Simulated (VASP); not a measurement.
Runs of VASP 6.6.1 on NaSnH3. The structure is that of space group Pm-3m (No. 221), or close to it. The cells are those of the table. 

```csv
task,level,cell,gap on the mesh (eV),pressure (GPa)
single point,r2SCAN+D3(BJ),"a = 4.216 Å, 5 atoms",none,(a)
relaxation of cell and atoms,r2SCAN,"relaxed from a = 3.575 Å, 5 atoms",none,0.0
single point,r2SCAN,"a = 4.237 Å, 5 atoms",none,-0.1
single point,r2SCAN+D3(BJ),"a = 3.575 Å, 5 atoms",none,38.9
```

Alike in all rows: potentials or basis VASP PAW PBE potentials, release 64 (Na_pv, Sn_d, H); no spin polarisation; k mesh 5 × 5 × 5; cutoff (eV) 550; smearing fermi-dirac 0.0151 eV.

Q: Fill in the values left out.

A: (a) -0.2.

Caveats: the PAW data sets were made with another functional, which shifts forces and pressure a little; spin-orbit coupling is left out, which moves the levels of the heavy elements; three body term missing (at least some runs); the cell stands under pressure (at least some runs).

A k mesh can miss the band edges, and the runs leave out spin-orbit coupling on Sn.

A gap of «none» marks levels without a gap at the run's occupations.

Wall times with 5 atoms in the input: r2SCAN single point, 21 s; r2SCAN+D3(BJ) single point (2 runs), 39 to 41 s each; r2SCAN cell relaxation, 2.2 min. They ran on one MPI rank of Intel Xeon (Emerald Rapids) or Intel Xeon 8481C. The times give a sense of scale, and aren't a controlled comparison. The hosts were shared, so the times are rough.
